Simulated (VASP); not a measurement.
# TaTeSe in VASP: further runs

The runs below take TaTeSe through single point, with PBE+D3(BJ).

Program: VASP 6.6.1. These are calculated values, not measurements. Logs are shortened: lines on timing, memory, paths and dates and some standing lists are left out, and cuts for length are marked.

### Step 1. The cell of the first run

The cell holds a slab with vacuum, 3 atoms: a = 3.502 Å, b = 3.502 Å, c = 32.000 Å, α = 90.00°, β = 90.00°, γ = 120.00°.

### Step 2. Single point, PBE+D3(BJ)

INCAR

```
SYSTEM = TaTeSe
PREC = Accurate
ENCUT = 400
EDIFF = 1E-6
ISMEAR = 0
SIGMA = 0.1
LREAL = .FALSE.
LASPH = .TRUE.
NELM = 120
ALGO = Normal
ISIF = 2
LWAVE = .FALSE.
LCHARG = .TRUE.
LDIPOL = .TRUE.
IDIPOL = 3
DIPOL = 0.5 0.5 0.500
GGA = PE
IVDW = 12
LELF = .TRUE.
LVHAR = .TRUE.
LVACPOTAV = .TRUE.
NBANDS = 18
GGA_COMPAT = .FALSE.
NELMDL = -8
```

KPOINTS

```
regular mesh
0
G
  15 15 1
  0 0 0
```

POSCAR

```
TaTeSe
1.0
    3.5020000000      0.0000000000      0.0000000000
   -1.7510000000      3.0328209641      0.0000000000
    0.0000000000      0.0000000000     32.0000000000
Ta Se Te
1 1 1
Direct
    0.0000000000      0.0000000000      0.5030812071
    0.3333333333      0.6666666667      0.5521685840
    0.6666666667      0.3333333333      0.4446685840
```

Potentials or basis: VASP PAW PBE potentials, release 64 (Ta_pv, Se, Te).

Run with:

```
$ cat potpaw_PBE.64/Ta_pv/POTCAR potpaw_PBE.64/Se/POTCAR potpaw_PBE.64/Te/POTCAR > POTCAR
$ mpirun -np 1 vasp_std > vasp.out
```

OUTCAR:

```text
SYSTEM = TaTeSe
   PREC = Accurate
   ENCUT = 400
   EDIFF = 1E-6
   ISMEAR = 0
   LREAL = .FALSE.
   LASPH = .TRUE.
   NELM = 120
   ISIF = 2
   GGA = PE
   IVDW = 12
   NELMDL = -8
 IVDW          = 12

 ion  position               nearest neighbor table
   1  0.000  0.000  0.503-   2 2.56   2 2.56   2 2.56   3 2.75   3 2.75   3 2.75
   2  0.333  0.667  0.552-   1 2.56   1 2.56   1 2.56
   3  0.667  0.333  0.445-   1 2.75   1 2.75   1 2.75

  LATTYP: Found a hexagonal cell.
 ALAT       =     3.5020000000
 C/A-ratio  =     9.1376356368

  Lattice vectors:

 A1 = (   3.5020000000,   0.0000000000,   0.0000000000)
 A2 = (  -1.7510000000,   3.0328209641,   0.0000000000)
 A3 = (   0.0000000000,   0.0000000000,  32.0000000000)

Analysis of symmetry for initial positions (statically):
=====================================================================
 Subroutine PRICEL returns:
 Original cell was already a primitive cell.

 Routine SETGRP: Setting up the symmetry group for a
 hexagonal supercell.

 Subroutine GETGRP returns: Found  6 space group operations
 (whereof  6 operations were pure point group operations)
 out of a pool of 24 trial point group operations.

The static configuration has the point symmetry C_3v.

Analysis of symmetry for dynamics (positions and initial velocities):
=====================================================================
 Subroutine PRICEL returns:
 Original cell was already a primitive cell.

 Routine SETGRP: Setting up the symmetry group for a
 hexagonal supercell.

 Subroutine GETGRP returns: Found  6 space group operations
 (whereof  6 operations were pure point group operations)
 out of a pool of 24 trial point group operations.

The dynamic configuration has the point symmetry C_3v.

 Subroutine INISYM returns: Found  6 space group operations
 (whereof  6 operations are pure point group operations),
 and found     1 'primitive' translations

----------------------------------------------------------------------------------------

                                     Primitive cell

  volume of cell :     339.8700

  direct lattice vectors                    reciprocal lattice vectors
     3.502000000  0.000000000  0.000000000     0.285551114  0.164863012  0.000000000
    -1.751000000  3.032820964  0.000000000     0.000000000  0.329726025  0.000000000
     0.000000000  0.000000000 32.000000000     0.000000000  0.000000000  0.031250000

  length of vectors
     3.502000000  3.502000000 32.000000000     0.329726025  0.329726025  0.031250000

  position of ions in fractional coordinates (direct lattice)
     0.000000000  0.000000000  0.503081207
     0.333333333  0.666666667  0.552168584
     0.666666667  0.333333333  0.444668584

  ion indices of the primitive-cell ions
   primitive index   ion index
                 1           1
                 2           2
                 3           3

----------------------------------------------------------------------------------------

 KPOINTS: regular mesh

Automatic generation of k-mesh.
 Grid dimensions read from file:
 generate k-points for:   15   15    1

 Generating k-lattice:

  Cartesian coordinates                     Fractional coordinates (reciprocal lattice)
     0.019036741  0.010990867  0.000000000     0.066666667  0.000000000  0.000000000
     0.000000000  0.021981735  0.000000000     0.000000000  0.066666667  0.000000000
     0.000000000  0.000000000  0.031250000     0.000000000  0.000000000  1.000000000

  Length of vectors
     0.021981735  0.021981735  0.031250000

  Shift w.r.t. Gamma in fractional coordinates (k-lattice)
     0.000000000  0.000000000  0.000000000

 Subroutine IBZKPT returns following result:
 ===========================================

 Found     27 irreducible k-points:

 Following reciprocal coordinates:
            Coordinates               Weight
  0.000000  0.000000  0.000000      1.000000
  0.066667  0.000000  0.000000      6.000000
  0.133333 -0.000000  0.000000      6.000000
  0.200000  0.000000  0.000000      6.000000
  0.266667 -0.000000  0.000000      6.000000
  0.333333 -0.000000  0.000000      6.000000
[... 16 lines left out ...]
  0.333333  0.200000  0.000000     12.000000
  0.400000  0.200000  0.000000      6.000000
 [... further k-points ...]
   k-points           NKPTS =     27   k-points in BZ     NKDIM =     27   number of bands    NBANDS=     18
   number of dos      NEDOS =    301   number of ions     NIONS =      3
   total plane-waves  NPLWV = 120960
   dimension x,y,z NGX =    24 NGY =   24 NGZ =  210
   dimension x,y,z NGXF=    48 NGYF=   48 NGZF=  420
   ions per type =               1   1   1
   NGX,Y,Z   is equivalent  to a cutoff of  11.39, 11.39, 10.91 a.u.
   NGXF,Y,Z  is equivalent  to a cutoff of  22.79, 22.79, 21.82 a.u.
 SYSTEM =  TaTeSe
   PREC   = accura    normal or accurate (medium, high low for compatibility)
   ISTART =      0    job   : 0-new  1-cont  2-samecut
   ICHARG =      2    charge: 1-file 2-atom 10-const
   ISPIN  =      1    spin polarized calculation?
   LNONCOLLINEAR =      F non collinear calculations
   LSORBIT =      F    spin-orbit coupling
   LASPH  =      T    aspherical Exc in radial PAW
   ENCUT  =  400.0 eV  29.40 Ry    5.42 a.u.   5.71  5.71 52.18*2*pi/ulx,y,z
   NELM   =    120;   NELMIN=  2; NELMDL= -8     # of ELM steps
   EDIFF  = 0.1E-05   stopping-criterion for ELM
   LREAL  =      F    real-space projection
   EDIFFG = 0.1E-04   stopping-criterion for IOM
   NSW    =      0    number of steps for IOM
   IBRION =     -1    ionic relax: 0-MD 1-quasi-New 2-CG
   NFREE  =      0    steps in history (QN), initial steepest desc. (CG)
   ISIF   =      2    stress and relaxation
   ISYM   =      2    0-nonsym 1-usesym 2-fastsym
   POTIM  = 0.5000    time-step for ionic-motion
   TEBEG  =    0.0;   TEEND  =   0.0 temperature during run
   PSTRESS=    0.0 pullay stress
   NELECT =      23.0000    total number of electrons
   NUPDOWN=      -1.0000    fix difference up-down
   EMIN   =  10.00;   EMAX   =-10.00  energy-range for DOS
   EFERMI =   0.00;   METHOD = LEGACY
   ISMEAR =     0;   SIGMA  =   0.10  broadening in eV -4-tet -1-fermi 0-gaus
   EFERMI_NEDOS =   21; number of points for ismear=-14 and -15
   IALGO  =     38    algorithm
   IMIX   =      4    mixing-type and parameters
     AMIX     =   0.40;   BMIX     =  1.00
     AMIX_MAG =   1.60;   BMIX_MAG =  1.00
  volume/ion in A,a.u.               =     113.29       764.52
  Fermi-wavevector in a.u.,A,eV,Ry     =   0.667134  1.260701  6.055517  0.445068
  Thomas-Fermi vector in A             =   1.741648
   LORBIT       =      0    0 simple, 1 ext, 2 COOP (PROOUT), +10 PAW based schemes
   GGA     = PE    functional components
   LHFCALC =     F    Hartree Fock is set to
   AEXX    =    0.0000 exact exchange contribution
   IVDW    =    12    specifies the selected vdW correction
   LEPSILON=     F    determine dielectric tensor
   LRPA    =     F    only Hartree local field effects (RPA)
 non-spin polarized calculation
 Gauss-broadening in eV      SIGMA  =   0.10
  energy-cutoff  :      400.00
  volume of cell :      339.87
 maximum number of plane-waves:      6210
 NGX is ok and might be reduce to    24
   NGX = 11   NGY = 11   NGZ =105

 number of electron      22.9999995 magnetization

 dipolmoment           0.000000      0.000000      0.026182 electrons x Angstroem

 Free energy of the ion-electron system (eV)
  ---------------------------------------------------
  ext. energy  EPLUGINS =         0.00000000
  ---------------------------------------------------
  free energy    TOTEN  =       -19.96492361 eV

  energy without entropy =      -19.94889288  energy(sigma->0) =      -19.95690824

 E-fermi :  -2.2011     XC(G=0):  -2.5224

 val. band max:       -2.2369601143   @ k =   0.1333  -0.0000   0.0000
 cond. band min:      -2.1980328659   @ k =   0.3333   0.1333   0.0000
 fundamental gap:      0.0389272484
 Fermi energy:        -2.2011195598

 k-point     1 :       0.0000    0.0000    0.0000
  band No.  band energies     occupation
      1     -37.2463      2.00000
      2     -37.2463      2.00000
      3     -37.2305      2.00000
      4     -16.5597      2.00000
      5     -14.9140      2.00000
      6      -8.2193      2.00000
[... 10 lines left out ...]
     17       2.0999      0.00000
     18       2.0999      0.00000

 k-point     2 :       0.0667    0.0000    0.0000
  band No.  band energies     occupation
      1     -37.2542      2.00000
      2     -37.2481      2.00000
      3     -37.2288      2.00000
      4     -16.5069      2.00000
      5     -14.8749      2.00000
      6      -8.1411      2.00000
[... 10 lines left out ...]
     17       2.0240      0.00000
     18       2.1247      0.00000

 k-point     3 :       0.1333   -0.0000    0.0000
  band No.  band energies     occupation
      1     -37.2765      2.00000
      2     -37.2532      2.00000
      3     -37.2241      2.00000
      4     -16.3561      2.00000
      5     -14.7567      2.00000
      6      -7.9144      2.00000
[... 10 lines left out ...]
     17       1.8884      0.00000
     18       2.3900      0.00000

 k-point     4 :       0.2000    0.0000    0.0000
  band No.  band energies     occupation
      1     -37.3090      2.00000
      2     -37.2608      2.00000
      3     -37.2173      2.00000
      4     -16.1312      2.00000
      5     -14.5574      2.00000
      6      -7.5729      2.00000
[... 375 lines left out ...]
      4     -15.3844      2.00000
      5     -13.5197      2.00000
      6      -7.5773      2.00000
[... 10 lines left out ...]
     17       3.4147      0.00000
     18       3.9610      0.00000

 k-point    23 :       0.3333    0.2000    0.0000
  band No.  band energies     occupation
      1     -37.4004      2.00000
      2     -37.3230      2.00000
      3     -37.1906      2.00000
      4     -15.2642      2.00000
      5     -13.2418      2.00000
      6      -8.0109      2.00000
[... 10 lines left out ...]
     17       3.2453      0.00000
     18       3.9933      0.00000

 k-point    24 :       0.4000    0.2000    0.0000
  band No.  band energies     occupation
      1     -37.4039      2.00000
      2     -37.3271      2.00000
      3     -37.1892      2.00000
      4     -15.2220      2.00000
      5     -13.1294      2.00000
      6      -8.1838      2.00000
[... 10 lines left out ...]
     17       3.3086      0.00000
     18       3.8528      0.00000

 [... further k-points ...]

------------------------ aborting loop because EDIFF is reached ----------------------------------------

 Edisp (eV)   -1.05787

 E8    (eV) :    -0.5229

  FORCE on cell =-STRESS in cart. coord.  units (eV):
  Direction    XX          YY          ZZ          XY          YZ          ZX
  --------------------------------------------------------------------------------------
  -------------------------------------------------------------------------------------
  Total       1.98624     1.98624     2.45493     0.00000     0.00000     0.00000
  in kB       9.36329     9.36329    11.57275     0.00000     0.00000     0.00000
  external pressure =       10.10 kB  Pullay stress =        0.00 kB

 VOLUME and BASIS-vectors are now :
 -----------------------------------------------------------------------------
  energy-cutoff  :      400.00
  volume of cell :      339.87
      direct lattice vectors                 reciprocal lattice vectors
     3.502000000  0.000000000  0.000000000     0.285551114  0.164863012  0.000000000
    -1.751000000  3.032820964  0.000000000     0.000000000  0.329726025  0.000000000
     0.000000000  0.000000000 32.000000000     0.000000000  0.000000000  0.031250000

 POSITION                                       TOTAL-FORCE (eV/Angst)
 -----------------------------------------------------------------------------------
      0.00000      0.00000     16.09860         0.000000     -0.000000      0.013035
     -0.00000      2.02188     17.66939         0.000000      0.000000      0.712988
      1.75100      1.01094     14.22939        -0.000000      0.000000     -0.726023
 -----------------------------------------------------------------------------------
    total drift:                                0.000000     -0.000000     -0.000745

  FREE ENERGIE OF THE ION-ELECTRON SYSTEM (eV)
  ---------------------------------------------------
  free  energy   TOTEN  =       -21.0227938033 eV

  energy  without entropy=      -21.0067630720  energy(sigma->0) =      -21.01477844

 vacuum level on the upper side and lower side of the slab         2.432         1.985
```

Wall time 5.5 min (1 thread of Intel Xeon 8481C, shared host); peak memory 0.4 GiB.

What came out:

- Free energy: -21.0228 eV
- Largest force: 0.726 eV/Å
- Band gap on the k mesh: zero (an odd number of electrons rules out a gap without spin polarisation)
- Dispersion energy per atom: -0.353 eV

Forces in eV/Å, atoms in the order of the input:
```
Ta   0.000  0.000  0.013
Se   0.000  0.000  0.713
Te   0.000  0.000 -0.726
```

Caveat: spin-orbit coupling is left out, which moves the levels of the heavy elements; an odd number of electrons without spin polarisation forces a metal; a magnetic or distorted state may lie lower.

### Step 3. Single point, PBE+D3(BJ)

This run uses another cell than the first one.

INCAR

```
PREC = Accurate
ENCUT = 400
EDIFF = 1E-6
ISMEAR = 0
SIGMA = 0.1
LREAL = F
LASPH = T
NELM = 120
ALGO = Normal
ISIF = 2
LWAVE = F
LCHARG = F
LDIPOL = T
IDIPOL = 3
DIPOL = 0.5 0.5 0.500
GGA = PE
IVDW = 12
NBANDS = 18
GGA_COMPAT = F
NELMDL = -8
```

KPOINTS

```
Automatic mesh
0
Gamma
  15 15 1
```

POSCAR

```
TaTeSe
1.0
    3.4550000000      0.0000000000      0.0000000000
   -1.7275000000      2.9921177701      0.0000000000
    0.0000000000      0.0000000000     32.0000000000
Ta Se Te
1 1 1
Direct
    0.0000000000      0.0000000000      0.5030812071
    0.3333333333      0.6666666667      0.5521685840
    0.6666666667      0.3333333333      0.4446685840
```

Potentials or basis: VASP PAW PBE potentials, release 64 (Ta_pv, Se, Te).

Run with:

```
$ cat potpaw_PBE.64/Ta_pv/POTCAR potpaw_PBE.64/Se/POTCAR potpaw_PBE.64/Te/POTCAR > POTCAR
$ mpirun -np 1 vasp_std > vasp.out
```

Wall time 4.7 min (1 thread of Intel Xeon 8481C, shared host); peak memory 0.43 GiB.

The run converged. Its results:

```yaml
Free_energy: -20.9501 eV
Largest_force: 1.098 eV/Å
Band_gap_on_the_k_mesh: zero (an odd number of electrons rules out a gap without spin polarisation)
Dispersion_energy_per_atom: -0.362 eV
```

Forces on the atoms (eV/Å):
```
Ta   0.000  0.000 -0.059
Se   0.000  0.000  1.098
Te   0.000  0.000 -1.039
```

Levels at points of the mesh, in eV from the Fermi level:
```csv
k point,band 7,band 8,band 9,band 10,band 11,band 12,band 13,band 14,band 15,band 16
"(0.00, 0.00, 0.00)",-2.87,-2.87,-2.76,-0.03,0.25,0.25,0.95,0.95,3.50,4.19
```

Caveat: spin-orbit coupling is left out, which moves the levels of the heavy elements; an odd number of electrons without spin polarisation forces a metal; a magnetic or distorted state may lie lower.

### Step 4. Single point, PBE+D3(BJ)

This run uses another cell than the first one.

INCAR

```
PREC     = Accurate       # precision mode
ENCUT    = 400            # plane-wave cutoff, eV
EDIFF    = 1E-6           # SCF threshold, eV
ISMEAR   = 0              # smearing method
SIGMA    = 0.1            # smearing width, eV
LREAL    = F              # projectors in reciprocal space
LASPH    = T              # aspherical terms in the spheres
NELM     = 120            # most SCF steps
ALGO     = Normal         # electronic algorithm
ISIF     = 2              # what is computed and relaxed
LWAVE    = F              # write WAVECAR
LCHARG   = T              # write CHGCAR
LDIPOL   = T            
IDIPOL   = 3            
DIPOL    = 0.5 0.5 0.500
GGA      = PE             # functional
IVDW     = 12             # dispersion correction
LELF     = T              # ELF
LVHAR    = T            
LVACPOTAV= T            
NBANDS   = 18             # bands
GGA_COMPAT= F            
NELMDL   = -8
```

KPOINTS is that of step 3.

POSCAR

```
TaTeSe
1.0
    3.6440000000      0.0000000000      0.0000000000
   -1.8220000000      3.1557965714      0.0000000000
    0.0000000000      0.0000000000     32.0000000000
Ta Se Te
1 1 1
Direct
    0.0000000000      0.0000000000      0.5030812071
    0.3333333333      0.6666666667      0.5521685840
    0.6666666667      0.3333333333      0.4446685840
```

Run with:

```
$ cat potpaw_PBE.64/Ta_pv/POTCAR potpaw_PBE.64/Se/POTCAR potpaw_PBE.64/Te/POTCAR > POTCAR
$ mpirun -np 1 vasp_std > vasp.out
```

Wall time 3.8 min (1 thread of Intel Xeon 8481C, shared host); peak memory 0.42 GiB.

The run converged. Its results:

* Free energy: -21.0305 eV
* Largest force: 0.193 eV/Å
* Band gap on the k mesh: zero (an odd number of electrons rules out a gap without spin polarisation)
* Dispersion energy per atom: -0.325 eV

Forces in eV/Å, atoms in the order of the input:
```
Ta   0.000  0.000  0.123
Se   0.000  0.000 -0.193
Te   0.000  0.000  0.070
```

Levels at points of the mesh, in eV from the Fermi level:
```csv
k point,band 7,band 8,band 9,band 10,band 11,band 12,band 13,band 14,band 15,band 16
"(0.00, 0.00, 0.00)",-2.97,-2.97,-2.38,0.07,0.07,0.18,0.35,0.35,3.39,3.83
```

Caveat: spin-orbit coupling is left out, which moves the levels of the heavy elements; an odd number of electrons without spin polarisation forces a metal; a magnetic or distorted state may lie lower.

### Step 5. Single point, PBE+D3(BJ)

INCAR

```
SYSTEM = TaTeSe
ALGO = Normal
DIPOL = 0.5 0.5 0.500
EDIFF = 1E-6
ENCUT = 400
GGA = PE
GGA_COMPAT = .FALSE.
IDIPOL = 3
ISIF = 2
ISMEAR = 0
IVDW = 12
LASPH = .TRUE.
LCHARG = .TRUE.
LDIPOL = .TRUE.
LELF = .TRUE.
LREAL = .FALSE.
LVACPOTAV = .TRUE.
LVHAR = .TRUE.
LWAVE = .FALSE.
NBANDS = 18
NELM = 120
NELMDL = -8
PREC = Accurate
SIGMA = 0.1
```

KPOINTS

```
k-points
0
G
  15 15 1
  0 0 0
```

POSCAR

```
TaTeSe
1.0
    3.5020000000      0.0000000000      0.0000000000
   -1.7510000000      3.0328209641      0.0000000000
    0.0000000000      0.0000000000     32.0000000000
Ta Se Te
1 1 1
Direct
    0.0000000000      0.0000000000      0.5029158467
    0.3333333333      0.6666666667      0.5502623340
    0.6666666667      0.3333333333      0.4465748340
```

Run with:

```
$ cat potpaw_PBE.64/Ta_pv/POTCAR potpaw_PBE.64/Se/POTCAR potpaw_PBE.64/Te/POTCAR > POTCAR
$ mpirun -np 1 vasp_std > vasp.out
```

Run time: 3.5 min. Hardware: 1 thread of Intel Xeon 8481C, shared host; peak memory 0.4 GiB.

It converged, with:

```yaml
Free_energy: -20.8802 eV
Largest_force: 1.737 eV/Å
Band_gap_on_the_k_mesh: zero (an odd number of electrons rules out a gap without spin polarisation)
Dispersion_energy_per_atom: -0.357 eV
```

Forces on the atoms (eV/Å):
```
Ta   0.000  0.000  0.215
Se   0.000  0.000  1.522
Te   0.000  0.000 -1.737
```

Levels at points of the mesh, in eV from the Fermi level:
| k point | band 9 | band 10 | band 11 | band 12 | band 13 | band 14 |
| --- | --- | --- | --- | --- | --- | --- |
| (0.00, 0.00, 0.00) | -2.58 | 0.07 | 0.07 | 0.15 | 0.67 | 0.67 |

Caveat: spin-orbit coupling is left out, which moves the levels of the heavy elements; an odd number of electrons without spin polarisation forces a metal; a magnetic or distorted state may lie lower.

### Step 6. The runs side by side

```tsv
cell	gap on the mesh (eV)	largest force (eV/Å)
a = 3.502, b = 3.502, c = 32.000 Å, angles 90.0, 90.0, 120.0°, 3 atoms, atomic positions A	none	0.73
a = 3.455, b = 3.455, c = 32.000 Å, angles 90.0, 90.0, 120.0°, 3 atoms, atomic positions A	none	1.10
a = 3.644, b = 3.644, c = 32.000 Å, angles 90.0, 90.0, 120.0°, 3 atoms, atomic positions A	none	0.19
a = 3.502, b = 3.502, c = 32.000 Å, angles 90.0, 90.0, 120.0°, 3 atoms, atomic positions B	none	1.74
```

Alike in all rows: task single point; level PBE+D3(BJ); potentials or basis VASP PAW PBE potentials, release 64 (Ta_pv, Se, Te); no spin polarisation; k mesh 15 × 15 × 1; cutoff (eV) 400; smearing gaussian 0.1 eV.

Caveats: spin-orbit coupling is left out, which moves the levels of the heavy elements; an odd number of electrons without spin polarisation forces a metal; a magnetic or distorted state may lie lower.

Absolute energies hang on the potentials; compare differences alone.

The gap in the log of VASP goes by the Fermi energy; the results here count the filled bands.